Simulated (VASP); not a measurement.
Set up this calculation in VASP 6.6.1, as the native input.

- Task: single point
- Functional: PBE
- Dispersion: D3(BJ)
- Potentials or basis: VASP PAW PBE potentials, release 64 (B, N)
- Cutoff: 600 eV
- k mesh: 12 × 12 × 4
- Occupations: gaussian, width 0.01 eV
- Spin: no spin polarisation
- Dipole correction: no
- Further INCAR settings: ALGO = Normal; EDIFF = 1e-06; NBANDS = 16

The structure of BN lies in POSCAR:

```
BN
1.0
    2.5018871507      0.0000000000      0.0000000000
   -1.2509435754      2.1666978299      0.0000000000
    0.0000000000      0.0000000000      6.2870239995
B N
2 2
Direct
    0.3333333333      0.6666666667      0.2500000000
    0.6666666667      0.3333333333      0.7500000000
    0.3333333333      0.6666666667      0.7500000000
    0.6666666667      0.3333333333      0.2500000000
```

These files were run (other wordings do the same):

INCAR

```
ALGO     = Normal         # electronic algorithm
EDIFF    = 1E-6           # SCF threshold, eV
ENCUT    = 600            # plane-wave cutoff, eV
GGA      = PE             # functional
GGA_COMPAT= False        
ISIF     = 2              # what is computed and relaxed
ISMEAR   = 0              # smearing method
IVDW     = 12             # dispersion correction
LASPH    = True           # aspherical terms in the spheres
LCHARG   = False          # write CHGCAR
LREAL    = False          # projectors in reciprocal space
LWAVE    = False          # write WAVECAR
NBANDS   = 16             # bands
NELM     = 120            # most SCF steps
PREC     = Accurate       # precision mode
SIGMA    = 0.01           # smearing width, eV
```

KPOINTS

```
k-points
0
Gamma
  12 12 4
```

Potentials or basis: VASP PAW PBE potentials, release 64 (B, N).

Launch:

```sh
$ cat potpaw_PBE.64/B/POTCAR potpaw_PBE.64/N/POTCAR > POTCAR
$ mpirun -np 1 vasp_std > vasp.out
```

It gave:

The pressure is 1.9 GPa. The band gap on the k mesh is 4.16 eV (least direct gap 4.51 eV) and the dispersion energy per atom is -0.151 eV.

It took 19 s on 1 thread of Intel(R) Xeon(R) Processor (Emerald Rapids) (shared host), peak memory 0.18 GiB.
